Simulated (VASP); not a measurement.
Write the native input for VASP 6.6.1 that does the following.

```
Task                   : single point
Functional             : PBE
Potentials or basis    : VASP PAW PBE potentials, release 64 (Na_pv, Al, O)
Cutoff                 : 520 eV
k mesh                 : 6 × 6 × 4
Occupations            : gaussian, width 0.1 eV
Spin                   : no spin polarisation
Dipole correction      : no
Further INCAR settings : ALGO = Normal; EDIFF = 1e-06; NBANDS = 49
```

The structure of Na4AlO lies in POSCAR:

```
Na4AlO
1.0
    6.1425049604      0.0000000000      0.0000000000
    0.0000000000      6.1425049604      0.0000000000
    0.0000000000      0.0000000000      7.7084320629
Na Al O
8 2 2
Direct
    0.5000000000      0.5000000000      0.2983049735
    0.5000000000      0.5000000000      0.7016950265
    0.0000000000      0.0000000000      0.7016950265
    0.0000000000      0.0000000000      0.2983049735
    0.8080910961      0.3080910961      0.0000000000
    0.1919089039      0.6919089039      0.0000000000
    0.3080910961      0.1919089039      0.0000000000
    0.6919089039      0.8080910961      0.0000000000
    0.0000000000      0.5000000000      0.5000000000
    0.5000000000      0.0000000000      0.5000000000
    0.5000000000      0.5000000000      0.0000000000
    0.0000000000      0.0000000000      0.0000000000
```

One way to write it, as run:

INCAR

```
ALGO = Normal
EDIFF = 1E-6
ENCUT = 520
GGA = PE
ISIF = 2
ISMEAR = 0
LASPH = T
LCHARG = F
LREAL = F
LWAVE = F
NBANDS = 49
NELM = 60
PREC = Accurate
SIGMA = 0.1
```

KPOINTS

```
k-points
0
Gamma
  6 6 4
```

Potentials or basis: VASP PAW PBE potentials, release 64 (Na_pv, Al, O).

Command:

```console
$ cat potpaw_PBE.64/Na_pv/POTCAR potpaw_PBE.64/Al/POTCAR potpaw_PBE.64/O/POTCAR > POTCAR
$ mpirun -np 1 vasp_std > vasp.out
```

It gave:

```yaml
Pressure: 0.1 GPa
Largest_force: 0.015 eV/Å
Band_gap_on_the_k_mesh: zero (bands 37 and 38 overlap by 0.72 eV)
```

Wall time 4.6 min on 1 thread of Intel(R) Xeon(R) 6975P-C (Granite Rapids), with other jobs on the host, peak memory 0.55 GiB.
